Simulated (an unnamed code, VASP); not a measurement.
## CdO: VASP beside the unnamed code

```
Cd O
1.0
     0.00000    2.54312    2.54312
     2.54312    0.00000    2.54312
     2.54312    2.54312    0.00000
Cd O
1 1
Direct
  0.00000 0.00000 0.00000
  0.50000 0.50000 0.50000
```

Alike in both runs: task single point; functional PBEsol; k mesh 6 × 6 × 6; occupations gaussian, width 0.1 eV; no spin polarisation.

|  | VASP | unnamed code |
| --- | --- | --- |
| version | VASP 6.6.1 | unnamed code |
| potentials or method | VASP PAW PBE potentials, release 64 (Cd, O) | scalar-relativistic, plane waves, PAW |
| plane-wave cutoff (eV) | 600 | 420 |
| valence electrons in the cell | 18 | 26 |

The unnamed code gave:

```
gap on the k mesh at the Fermi level (eV) : none
pressure (GPa)                            : -19.7
```

Question: Which values does VASP return?

Answer: gap on the k mesh at the Fermi level (eV): none; pressure (GPa): -19.3.

VASP's potentials were made for PBE, not for PBEsol. A gap of «none» marks a metal or a gap that the smearing closes. VASP's potentials hold 18 valence electrons a cell and the unnamed code's 26, so a difference there can come from the potentials and not from the codes.

Time and hardware:

|  | VASP | unnamed code |
| --- | --- | --- |
| wall time | not given | 1.8 s |
| run on | 1 core | 1 thread |
| processor | AMD EPYC 7R43 (Zen 3) | not recorded |
| launch command | `mpirun -np 1 vasp_std > vasp.out` | `dft run input.yaml --threads 1 --pin off --max-ram 1331MiB --backend cpu --events-out ev --progress --plain --runs-dir out` |

Each run was timed once on a host shared with other jobs, which can slow it. A time includes anything else that the run computed. The unnamed code was a development build.
